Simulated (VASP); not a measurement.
**WCl2F2: relaxation of cell and atoms with PBE**

WCl2F2:

```
CELL_PARAMETERS angstrom
-2.18372 2.18372 4.96901
2.18372 -2.18372 4.96901
2.18372 2.18372 -4.96901
ATOMIC_POSITIONS crystal
W 0.00000 0.00000 0.00000
Cl 0.35400 0.35400 0.00000
Cl 0.64600 0.64600 0.00000
F 0.75000 0.25000 0.50000
F 0.25000 0.75000 0.50000
```

The cell was generated, and may not be a known phase.

| Property | Result |
| --- | --- |
| Program | VASP 6.6.1 |
| Task | relaxation of cell and atoms |
| Functional | PBE |
| Potentials or basis | VASP PAW PBE potentials, release 64 (W_sv, Cl, F) |
| Cutoff | 800 eV |
| k mesh | 6 × 6 × 6 |
| Occupations | gaussian, width 0.1 eV |
| Spin | collinear spin |
| Starting moments | [0.04, 0.0, 0.0, -0.73, -0.73] μB |
| Dipole correction | no |
| Second try | timeout |
| Further INCAR settings | ALGO = Normal; EDIFF = 1e-07; IBRION = 2; EDIFFG = -0.04; NSW = 90; ISIF = 3 |

```yaml
Relaxed_volume: 13.71 Å³/atom
Relaxed_cell: a = 7.724 Å, b = 7.724 Å, c = 7.724 Å, α = 157.30°, β = 157.30°, γ = 32.32°
Space_group_after_relaxing_to_0.1_Å: I4/mmm (No. 139)
Energy_gained_by_relaxing: 1244.3 meV/atom
Ionic_steps: 21
Pressure_after_relaxing: -0.2 GPa
Largest_force_after_relaxing: 0.030 eV/Å
Band_gap_on_the_k_mesh: zero (filled and empty bands overlap)
Net_moment: 0.00 μB per cell
Valence_electrons_inside_the_program's_atomic_spheres: W 11.77; Cl 4.99; F 5.91
```

Forces in eV/Å, atoms in the order of the input:
```
W    0.000  0.000  0.000
Cl   0.000  0.000  0.030
Cl   0.000  0.000 -0.030
F    0.000  0.000  0.000
F    0.000  0.000  0.000
```

Step by step:
```csv
step,energy change (eV),largest force (eV/Å),pressure (GPa),volume (Å³)
1,0.0000,1.5163,-6.45,94.78
2,-0.5666,1.5672,-3.07,84.69
3,-0.8511,1.2977,4.69,74.42
4,-1.2138,0.7618,6.50,72.09
5,-2.2448,2.4920,16.41,64.88
6,-2.2830,1.2256,13.07,66.87
7,-2.6518,2.0694,10.42,67.32
8,-3.1666,4.5130,4.91,68.13
9,-3.2046,5.2505,6.03,68.23
10,-4.2878,3.7327,1.69,70.03
11,-5.8710,1.2044,-9.97,73.85
12,-5.8732,0.8660,-9.36,73.56
13,-6.0601,1.2283,-6.12,70.82
14,-6.0707,1.3028,-5.20,70.19
15,-6.1750,0.7725,-1.56,68.27
16,-6.1965,0.3299,1.36,66.95
17,-6.2057,0.2258,0.93,67.33
18,-6.2161,0.0196,0.03,68.23
19,-6.2164,0.0620,-0.14,68.39
20,-6.2210,0.0003,-0.20,68.51
21,-6.2216,0.0299,-0.23,68.57
```

Final structure:
```yaml
crystal:
  lattice:
    - [-1.52010, 1.52010, 7.41847]
    - [1.52010, -1.52010, 7.41847]
    - [1.52010, 1.52010, -7.41847]
  atoms:
    - { symbol: W, position: [0.00000, 0.00000, 0.00000] }
    - { symbol: Cl, position: [0.40022, 0.40022, 0.00000] }
    - { symbol: Cl, position: [0.59978, 0.59978, 0.00000] }
    - { symbol: F, position: [0.75000, 0.25000, 0.50000] }
    - { symbol: F, position: [0.25000, 0.75000, 0.50000] }
```

Levels at points of the mesh, in eV from the Fermi level:
Spin up:
```
           k point  band 18  band 19  band 20  band 21  band 22  band 23  band 24  band 25
(0.00, 0.00, 0.00)    -1.80    -1.31    -1.12     0.06     0.06     0.46     1.98     1.98
(0.50, 0.00, 0.00)    -2.01    -1.93    -1.90    -1.87    -0.43     0.74     1.10     1.66
(0.50, 0.50, 0.00)    -2.19    -1.40     0.55     0.55     1.49     1.79     2.07     2.48
(0.50, 0.50, 0.50)    -3.21    -1.34    -0.94     0.06     0.06     0.46     1.96     1.96
```
Spin down:
```
           k point  band 18  band 19  band 20  band 21  band 22  band 23  band 24  band 25
(0.00, 0.00, 0.00)    -1.80    -1.31    -1.12     0.06     0.06     0.46     1.98     1.98
(0.50, 0.00, 0.00)    -2.01    -1.93    -1.90    -1.87    -0.43     0.74     1.10     1.66
(0.50, 0.50, 0.00)    -2.19    -1.40     0.55     0.55     1.49     1.79     2.07     2.48
(0.50, 0.50, 0.50)    -3.21    -1.34    -0.94     0.06     0.06     0.46     1.96     1.96
```

Wall time 43 min on 8 MPI ranks on Intel(R) Xeon(R) Platinum 8375C CPU @ 2.90GHz (Ice Lake), with other jobs on the host, peak memory 0.78 GiB a rank.

Caveat: the volume moved by over 15 % at a fixed basis, so the end points are rough; spin-orbit coupling is left out, which moves the levels of the heavy elements.
